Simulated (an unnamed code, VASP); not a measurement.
# One calculation of K3AsOs, two programs

```
K As Os
1.0
     6.28368    0.00000    0.00000
     0.00000    6.28368    0.00000
     0.00000    0.00000    6.53630
K As Os
3 1 1
Direct
  0.50000 0.50000 0.95519
  0.00000 0.50000 0.43142
  0.50000 0.00000 0.43142
  0.50000 0.50000 0.44754
  0.00000 0.00000 0.19443
```

Alike in both runs: functional PBE; k mesh 6 × 6 × 6; occupations gaussian, width 0.1 eV; no spin polarisation.

The unnamed code relaxed the structure, and its values are those at the end. VASP's run is a single point on that final structure, the one shown.

|  | VASP | unnamed code |
| --- | --- | --- |
| version | VASP 6.6.1 | unnamed code |
| potentials or method | VASP PAW PBE potentials, release 64 (K_sv, As, Os) | scalar-relativistic, plane waves, PAW |
| plane-wave cutoff (eV) | 520 | 420 |
| valence electrons in the cell | 40 | 58 |

|  | VASP | unnamed code | unnamed code less VASP |
| --- | --- | --- | --- |
| gap on the k mesh at the Fermi level (eV) | none | none | - |
| pressure (GPa) | 0.0 | 0.0 | -0.01 |
| rms of the force components (eV/Å) | 0.003 | 0.003 | 0.0000 |

A gap of «none» marks a metal or a gap that the smearing closes. VASP's potentials hold 40 valence electrons a cell and the unnamed code's 58, so a difference there can come from the potentials and not from the codes.

Neither program's run includes spin-orbit coupling.

Run times:

|  | unnamed code | VASP |
| --- | --- | --- |
| wall time | 107 s | not given |
| run on | 1 thread | 1 core |
| processor | virtual AMD Turin (Zen 5) | Intel Xeon Platinum 8375C (Ice Lake) |
| launch command | `dft run input.yaml --threads 1 --pin off --max-ram 2560MiB --backend cpu --events-out ev --progress --plain --runs-dir out` | `mpirun -np 1 vasp_std > vasp.out` |

Each run was timed once on a shared host, so it is rough. The unnamed code's time covers its whole relaxation, of 5 steps. The unnamed code was a development build. These times show the scale of the cost.
